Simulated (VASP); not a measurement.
Wanted: the native input for a VASP 6.6.1 run.

```yaml
Task: single point
Functional: PBEsol
Potentials_or_basis: VASP PAW PBE potentials, release 64 (Ti_sv)
Cutoff: 550 eV
k_mesh: 12 × 12 × 14
Occupations: gaussian, width 0.15 eV
Spin: no spin polarisation
Dipole_correction: no
Second_try: not_converged
Further_INCAR_settings: ALGO = All; EDIFF = 1e-06; NBANDS = 25
```

The structure of Ti lies in POSCAR:

```
Ti
1.0
    4.5149169756      0.0000000000      0.0000000000
   -2.2574584878      3.9100327969      0.0000000000
    0.0000000000      0.0000000000      2.9998000000
Ti
3
Direct
    0.0000000000      0.0000000000      0.0000000000
    0.3333333333      0.6666666667      0.5000000000
    0.6666666667      0.3333333333      0.5000000000
```

This isn't the form of Ti at room conditions, which is hcp.

These files were run (other wordings do the same):

INCAR

```
SYSTEM = Ti
PREC = Accurate ; ENCUT = 550
EDIFF = 1E-6 ; ISMEAR = 0
SIGMA = 0.15 ; LREAL = .False.
LASPH = .True. ; NELM = 300
ALGO = All ; ISIF = 2
LWAVE = .False. ; LCHARG = .True.
GGA = PS ; LVHAR = .True.
NBANDS = 25 ; GGA_COMPAT = .False.
ISEARCH = 1 ; KPAR = 4
```

KPOINTS

```
Automatic mesh
0
Gamma
  12 12 14
  0 0 0
```

Potentials or basis: VASP PAW PBE potentials, release 64 (Ti_sv).

Run with:

```sh
$ cat potpaw_PBE.64/Ti_sv/POTCAR > POTCAR
$ mpirun -np 4 vasp_std > vasp.out
```

It gave:

| Property | Result |
| --- | --- |
| Pressure | -7.4 GPa |
| Band gap on the k mesh | zero (bands 18 and 19 overlap by 0.48 eV) |

Caveat: the stress differs along the axes, from -15 to -4 GPa; the PAW data sets were made with another functional, which shifts forces and pressure a little.

Run time: 69 s on 4 MPI ranks on Intel(R) Xeon(R) Platinum 8375C CPU @ 2.90GHz (Ice Lake), with other jobs on the host, peak memory 0.47 GiB a rank.
